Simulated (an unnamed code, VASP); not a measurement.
# Two plane-wave programs on CsRu4

```
CELL_PARAMETERS angstrom
1.92471 -3.54626 -0.00477
2.11815 3.66280 -0.00091
-0.00935 0.00206 8.85316
ATOMIC_POSITIONS crystal
Cs 0.99994 0.99962 0.00029
Ru 0.66768 0.33432 0.65231
Ru 0.33221 0.66576 0.34746
Ru 0.35366 0.67763 0.61634
Ru 0.64651 0.32267 0.38359
```

Change from the starting cell: cell x1, atoms moved at random (sigma 0.05 Å) and cell strained at random (1.5 %), then relaxed without symmetry.

Alike in both runs: functional PBE; k mesh 6 × 6 × 4; occupations gaussian, width 0.2 eV; no spin polarisation.

The unnamed code relaxed the structure, and its values are those at the end. VASP's run is a single point on that final structure, the one shown.

|  | VASP | unnamed code |
| --- | --- | --- |
| version | VASP 6.6.1 | unnamed code |
| potentials or method | VASP PAW PBE potentials, release 64 (Cs_sv, Ru_pv) | scalar-relativistic, plane waves, PAW |
| plane-wave cutoff (eV) | 520 | 420 |
| valence electrons in the cell | 65 | 73 |

|  | VASP | unnamed code | unnamed code less VASP |
| --- | --- | --- | --- |
| gap on the k mesh at the Fermi level (eV) | none | none | - |
| pressure (GPa) | 0.2 | 0.0 | -0.19 |
| rms of the force components (eV/Å) | 0.015 | 0.009 | -0.0063 |

A gap of «none» marks a metal or a gap that the smearing closes. VASP's potentials hold 65 valence electrons a cell and the unnamed code's 73, so a difference there can come from the potentials and not from the codes.

Spin-orbit coupling is off throughout.

Run times:

- unnamed code: 100 s of wall time on 4 threads of an Arm Neoverse V2, started by `dft run input.yaml --threads 4 --pin off --max-ram 10240MiB --backend cpu --events-out ev --progress --plain --runs-dir out`.

Each time is that of a single run on a host shared with other jobs, which can slow it. The unnamed code's time covers its whole relaxation, of 10 steps. The unnamed code was a development build. These times show the scale of the cost.
